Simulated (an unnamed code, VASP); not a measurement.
## Y3NbN4 in VASP and in the unnamed code

```
Y Nb N
1.0
     6.98453    0.00000    0.00000
    -3.49227    6.04878    0.00000
     0.00000    0.00000    5.12360
Y Nb N
3 1 4
Direct
  0.50000 0.00000 0.65708
  0.00000 0.50000 0.65708
  0.50000 0.50000 0.65708
  0.00000 0.00000 0.55881
  0.33333 0.66667 0.80829
  0.66667 0.33333 0.80829
  0.00000 0.00000 0.17646
  0.00000 0.00000 0.94034
```

Alike in both runs: functional PBE; k mesh 6 × 6 × 8; occupations gaussian, width 0.1 eV; no spin polarisation.

The unnamed code relaxed the structure, and its values are those at the end. VASP's run is a single point on that final structure, the one shown.

|  | VASP | unnamed code |
| --- | --- | --- |
| version | VASP 6.6.1 | unnamed code |
| potentials or method | VASP PAW PBE potentials, release 64 (Y_sv, Nb_sv, N) | scalar-relativistic, plane waves, PAW |
| plane-wave cutoff (eV) | 520 | 420 |
| valence electrons in the cell | 66 | 66 |

The unnamed code gave:

```
gap on the k mesh at the Fermi level (eV) : none
pressure (GPa)                            : 0.0
rms of the force components (eV/Å)        : 0.004
```

Question: Which values does VASP return?

Answer: gap on the k mesh at the Fermi level (eV): none; pressure (GPa): 0.0; rms of the force components (eV/Å): 0.097.

A gap of «none» marks a metal or a gap that the smearing closes.

Noted on VASP's run: the standard files for N, O and F lose accuracy on very short bonds.

Time and hardware:

- unnamed code: 95 s of wall time on 1 thread of an Intel Xeon Platinum 8581C (Emerald Rapids), started by `dft run input.yaml --threads 1 --pin off --max-ram 2560MiB --backend cpu --events-out ev --progress --plain --runs-dir out`.

Each run was timed once on a shared host, so it is rough. The unnamed code's time covers its whole relaxation, of 5 steps. The unnamed code was a development build. These times show the scale of the cost.
